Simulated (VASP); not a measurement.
# As in VASP: single point with PBE+D4

Aim: the single point of As with PBE+D4.

All numbers are computed with VASP 6.6.1; they aren't measurements. Logs are shortened: lines on timing, memory, paths and dates and some standing lists are left out, and cuts for length are marked.

### 1 The cell of the first run

The cell holds a sheet with vacuum, 2 atoms: a = 3.566 Å, b = 3.566 Å, c = 26.600 Å, α = 90.00°, β = 90.00°, γ = 120.00°.

### 2 Single point, PBE+D4

File INCAR:

```
PREC     = Accurate       # precision mode
ENCUT    = 400            # plane-wave cutoff, eV
EDIFF    = 1E-6           # SCF threshold, eV
ISMEAR   = 0              # smearing method
SIGMA    = 0.03           # smearing width, eV
LREAL    = F              # projectors in reciprocal space
LASPH    = T              # aspherical terms in the spheres
NELM     = 120            # most SCF steps
ALGO     = Normal         # electronic algorithm
ISIF     = 2              # what is computed and relaxed
LWAVE    = F              # write WAVECAR
LCHARG   = F              # write CHGCAR
LDIPOL   = T            
IDIPOL   = 3            
DIPOL    = 0.5 0.5 0.289
GGA      = PE             # functional
IVDW     = 13             # dispersion correction
NBANDS   = 12             # bands
GGA_COMPAT= F            
NELMDL   = -8
```

File KPOINTS:

```
regular mesh
0
Gamma
  12 12 1
```

File POSCAR:

```
As
1.0
    3.5655719266      0.0000000000      0.0000000000
   -1.7827859633      3.0878758674      0.0000000000
    0.0000000000      0.0000000000     26.6000000028
As
2
Direct
    0.3333333333      0.6666666667      0.2631778898
    0.6666666667      0.3333333333      0.3157694786
```

Potentials or basis: VASP PAW PBE potentials, release 64 (As).

Command:

```console
$ cat potpaw_PBE.64/As/POTCAR > POTCAR
$ mpirun -np 1 vasp_std > vasp.out
```

OUTCAR:

```text
PREC = Accurate
   ENCUT = 400
   EDIFF = 1E-6
   ISMEAR = 0
   LREAL = F
   LASPH = T
   NELM = 120
   ISIF = 2
   GGA = PE
   IVDW = 13
   NELMDL = -8

 ion  position               nearest neighbor table
   1  0.333  0.667  0.263-   2 2.49   2 2.49   2 2.49
   2  0.667  0.333  0.316-   1 2.49   1 2.49   1 2.49

  LATTYP: Found a hexagonal cell.
 ALAT       =     3.5655719266
 C/A-ratio  =     7.4602337438

  Lattice vectors:

 A1 = (   3.5655719266,   0.0000000000,   0.0000000000)
 A2 = (  -1.7827859633,   3.0878758674,   0.0000000000)
 A3 = (   0.0000000000,   0.0000000000,  26.6000000028)

Analysis of symmetry for initial positions (statically):
=====================================================================
 Subroutine PRICEL returns:
 Original cell was already a primitive cell.

 Routine SETGRP: Setting up the symmetry group for a
 hexagonal supercell.

 Subroutine GETGRP returns: Found 12 space group operations
 (whereof  6 operations were pure point group operations)
 out of a pool of 24 trial point group operations.

The static configuration has the point symmetry C_3v.
 The point group associated with its full space group is D_3d.

Analysis of symmetry for dynamics (positions and initial velocities):
=====================================================================
 Subroutine PRICEL returns:
 Original cell was already a primitive cell.

 Routine SETGRP: Setting up the symmetry group for a
 hexagonal supercell.

 Subroutine GETGRP returns: Found 12 space group operations
 (whereof  6 operations were pure point group operations)
 out of a pool of 24 trial point group operations.

The dynamic configuration has the point symmetry C_3v.
 The point group associated with its full space group is D_3d.

 Subroutine INISYM returns: Found 12 space group operations
 (whereof  6 operations are pure point group operations),
 and found     1 'primitive' translations

----------------------------------------------------------------------------------------

                                     Primitive cell

  volume of cell :     292.8672

  direct lattice vectors                    reciprocal lattice vectors
     3.565571927  0.000000000  0.000000000     0.280459915  0.161923608  0.000000000
    -1.782785963  3.087875867  0.000000000     0.000000000  0.323847215  0.000000000
     0.000000000  0.000000000 26.600000003     0.000000000  0.000000000  0.037593985

  length of vectors
     3.565571927  3.565571927 26.600000003     0.323847215  0.323847215  0.037593985

  position of ions in fractional coordinates (direct lattice)
     0.333333333  0.666666667  0.263177890
     0.666666667  0.333333333  0.315769479

  ion indices of the primitive-cell ions
   primitive index   ion index
                 1           1
                 2           2

----------------------------------------------------------------------------------------

 KPOINTS: regular mesh

Automatic generation of k-mesh.
 Grid dimensions read from file:
 generate k-points for:   12   12    1

 Generating k-lattice:

  Cartesian coordinates                     Fractional coordinates (reciprocal lattice)
     0.023371660  0.013493634  0.000000000     0.083333333  0.000000000  0.000000000
     0.000000000  0.026987268  0.000000000     0.000000000  0.083333333  0.000000000
     0.000000000  0.000000000  0.037593985     0.000000000  0.000000000  1.000000000

  Length of vectors
     0.026987268  0.026987268  0.037593985

  Shift w.r.t. Gamma in fractional coordinates (k-lattice)
     0.000000000  0.000000000  0.000000000

 Subroutine IBZKPT returns following result:
 ===========================================

 Found     19 irreducible k-points:

 Following reciprocal coordinates:
            Coordinates               Weight
  0.000000  0.000000  0.000000      1.000000
  0.083333  0.000000  0.000000      6.000000
  0.166667  0.000000  0.000000      6.000000
  0.250000  0.000000  0.000000      6.000000
  0.333333  0.000000  0.000000      6.000000
  0.416667  0.000000  0.000000      6.000000
[... 11 lines left out ...]
  0.333333  0.250000  0.000000     12.000000
  0.333333  0.333333  0.000000      2.000000
   k-points           NKPTS =     19   k-points in BZ     NKDIM =     19   number of bands    NBANDS=     12
   number of dos      NEDOS =    301   number of ions     NIONS =      2
   total plane-waves  NPLWV = 103680
   dimension x,y,z NGX =    24 NGY =   24 NGZ =  180
   dimension x,y,z NGXF=    48 NGYF=   48 NGZF=  360
   ions per type =               2
   NGX,Y,Z   is equivalent  to a cutoff of  11.19, 11.19, 11.25 a.u.
   NGXF,Y,Z  is equivalent  to a cutoff of  22.38, 22.38, 22.50 a.u.
 SYSTEM =  unknown system
   PREC   = accura    normal or accurate (medium, high low for compatibility)
   ISTART =      0    job   : 0-new  1-cont  2-samecut
   ICHARG =      2    charge: 1-file 2-atom 10-const
   ISPIN  =      1    spin polarized calculation?
   LNONCOLLINEAR =      F non collinear calculations
   LSORBIT =      F    spin-orbit coupling
   LASPH  =      T    aspherical Exc in radial PAW
   ENCUT  =  400.0 eV  29.40 Ry    5.42 a.u.   5.81  5.81 43.38*2*pi/ulx,y,z
   NELM   =    120;   NELMIN=  2; NELMDL= -8     # of ELM steps
   EDIFF  = 0.1E-05   stopping-criterion for ELM
   LREAL  =      F    real-space projection
   EDIFFG = 0.1E-04   stopping-criterion for IOM
   NSW    =      0    number of steps for IOM
   IBRION =     -1    ionic relax: 0-MD 1-quasi-New 2-CG
   NFREE  =      0    steps in history (QN), initial steepest desc. (CG)
   ISIF   =      2    stress and relaxation
   ISYM   =      2    0-nonsym 1-usesym 2-fastsym
   POTIM  = 0.5000    time-step for ionic-motion
   TEBEG  =    0.0;   TEEND  =   0.0 temperature during run
   PSTRESS=    0.0 pullay stress
   NELECT =      10.0000    total number of electrons
   NUPDOWN=      -1.0000    fix difference up-down
   EMIN   =  10.00;   EMAX   =-10.00  energy-range for DOS
   EFERMI =   0.00;   METHOD = LEGACY
   ISMEAR =     0;   SIGMA  =   0.03  broadening in eV -4-tet -1-fermi 0-gaus
   EFERMI_NEDOS =   21; number of points for ismear=-14 and -15
   IALGO  =     38    algorithm
   IMIX   =      4    mixing-type and parameters
     AMIX     =   0.40;   BMIX     =  1.00
     AMIX_MAG =   1.60;   BMIX_MAG =  1.00
  volume/ion in A,a.u.               =     146.43       988.18
  Fermi-wavevector in a.u.,A,eV,Ry     =   0.531110  1.003653  3.837904  0.282078
  Thomas-Fermi vector in A             =   1.553983
   LORBIT       =      0    0 simple, 1 ext, 2 COOP (PROOUT), +10 PAW based schemes
   GGA     = PE    functional components
   LHFCALC =     F    Hartree Fock is set to
   AEXX    =    0.0000 exact exchange contribution
   IVDW    =    13    specifies the selected vdW correction
   LEPSILON=     F    determine dielectric tensor
   LRPA    =     F    only Hartree local field effects (RPA)
 non-spin polarized calculation
 Gauss-broadening in eV      SIGMA  =   0.03
  energy-cutoff  :      400.00
  volume of cell :      292.87
 maximum number of plane-waves:      5360
 NGX is ok and might be reduce to    24

 dipolmoment           0.000000      0.000000     -0.000005 electrons x Angstroem

 number of electron      10.0000000 magnetization

 dipolmoment           0.000000      0.000000      0.000000 electrons x Angstroem

 Free energy of the ion-electron system (eV)
  ---------------------------------------------------
  ext. energy  EPLUGINS =         0.00000000
  ---------------------------------------------------
  free energy    TOTEN  =        -9.32667753 eV

  energy without entropy =       -9.32667753  energy(sigma->0) =       -9.32667753

 E-fermi :  -3.6459     XC(G=0):  -1.9882

 val. band max:       -3.8253426611   @ k =   0.0000   0.0000   0.0000
 cond. band min:      -2.2893419753   @ k =   0.3333   0.0000   0.0000
 fundamental gap:      1.5360006858
 Fermi energy:        -3.6459445025

 k-point     1 :       0.0000    0.0000    0.0000
  band No.  band energies     occupation
      1     -17.5439      2.00000
      2     -11.1310      2.00000
      3      -4.5466      2.00000
      4      -3.8253      2.00000
      5      -3.8253      2.00000
      6      -1.7754      0.00000
      7      -0.3065      0.00000
      8      -0.3065      0.00000
      9       0.9177      0.00000
     10       1.1758      0.00000
     11       1.6066      0.00000
     12       1.9090      0.00000

 k-point     2 :       0.0833    0.0000    0.0000
  band No.  band energies     occupation
      1     -17.4488      2.00000
      2     -11.1108      2.00000
      3      -4.7458      2.00000
      4      -4.4971      2.00000
      5      -4.0416      2.00000
      6      -1.1762      0.00000
      7      -0.4045      0.00000
      8      -0.0885      0.00000
      9       1.0599      0.00000
     10       1.2888      0.00000
     11       1.7161      0.00000
     12       2.0222      0.00000

 k-point     3 :       0.1667    0.0000    0.0000
  band No.  band energies     occupation
      1     -17.1663      2.00000
      2     -11.0980      2.00000
      3      -6.1244      2.00000
      4      -4.5186      2.00000
      5      -4.3853      2.00000
      6      -1.5754      0.00000
      7       0.3066      0.00000
      8       0.3329      0.00000
      9       1.4081      0.00000
     10       1.6434      0.00000
     11       2.0417      0.00000
     12       2.3498      0.00000
[... 211 lines left out ...]
 k-point    18 :       0.3333    0.2500    0.0000
  band No.  band energies     occupation
      1     -14.5255      2.00000
      2     -13.2683      2.00000
      3      -8.1305      2.00000
      4      -6.4212      2.00000
      5      -5.4881      2.00000
      6      -1.7070      0.00000
      7       0.2030      0.00000
      8       0.8404      0.00000
      9       3.9103      0.00000
     10       4.4884      0.00000
     11       4.7085      0.00000
     12       5.2497      0.00000

 k-point    19 :       0.3333    0.3333    0.0000
  band No.  band energies     occupation
      1     -13.8788      2.00000
      2     -13.8788      2.00000
      3      -8.3721      2.00000
      4      -5.9331      2.00000
      5      -5.9331      2.00000
      6      -1.9637      0.00000
      7       0.7017      0.00000
      8       0.7017      0.00000
      9       4.2006      0.00000
     10       5.1542      0.00000
     11       5.1542      0.00000
     12       5.9274      0.00000

------------------------ aborting loop because EDIFF is reached ----------------------------------------

 vacuum level on the upper side and lower side of the slab       (xc-potential included)        -0.008        -0.008

  DFT-D4 for vdW energy calculation

  Edisp (eV):   -0.49514

  FORCE on cell =-STRESS in cart. coord.  units (eV):
  Direction    XX          YY          ZZ          XY          YZ          ZX
  --------------------------------------------------------------------------------------
  -------------------------------------------------------------------------------------
  Total       0.07385     0.07385     0.11634    -0.00000     0.00000     0.00000
  in kB       0.40400     0.40400     0.63645    -0.00000     0.00000     0.00000
  external pressure =        0.48 kB  Pullay stress =        0.00 kB

 VOLUME and BASIS-vectors are now :
 -----------------------------------------------------------------------------
  energy-cutoff  :      400.00
  volume of cell :      292.87
      direct lattice vectors                 reciprocal lattice vectors
     3.565571927  0.000000000  0.000000000     0.280459915  0.161923608  0.000000000
    -1.782785963  3.087875867  0.000000000     0.000000000  0.323847215  0.000000000
     0.000000000  0.000000000 26.600000003     0.000000000  0.000000000  0.037593985

 POSITION                                       TOTAL-FORCE (eV/Angst)
 -----------------------------------------------------------------------------------
     -0.00000      2.05858      7.00053        -0.000000      0.000000     -0.081067
      1.78279      1.02929      8.39947         0.000000      0.000000      0.081067
 -----------------------------------------------------------------------------------
    total drift:                                0.000000     -0.000000      0.000003

  FREE ENERGIE OF THE ION-ELECTRON SYSTEM (eV)
  ---------------------------------------------------
  free  energy   TOTEN  =        -9.8218217866 eV

  energy  without entropy=       -9.8218217866  energy(sigma->0) =       -9.82182179

 vacuum level on the upper side and lower side of the slab         1.433         1.433
```

It took 60 s on 1 thread of Intel Xeon 8481C, shared host; peak memory 0.3 GiB.

Results:

| Property | Result |
| --- | --- |
| Free energy | -9.8218 eV |
| Largest force | 0.081 eV/Å |
| Band gap on the k mesh | 1.54 eV (least direct gap 2.05 eV) |
| Dispersion energy per atom | -0.248 eV |

Forces on the atoms (eV/Å):
```
As   0.000  0.000 -0.081
As   0.000  0.000  0.081
```

Levels at points of the mesh, in eV from the valence-band top:
```
           k point  band 1  band 2  band 3  band 4  band 5  band 6  band 7  band 8  band 9  band 10
(0.00, 0.00, 0.00)  -13.72   -7.31   -0.72    0.00    0.00    2.05    3.52    3.52    4.74     5.00
(0.50, 0.00, 0.00)  -11.20   -9.23   -3.56   -1.95   -1.71    1.93    3.03    4.51    6.17     8.27
```
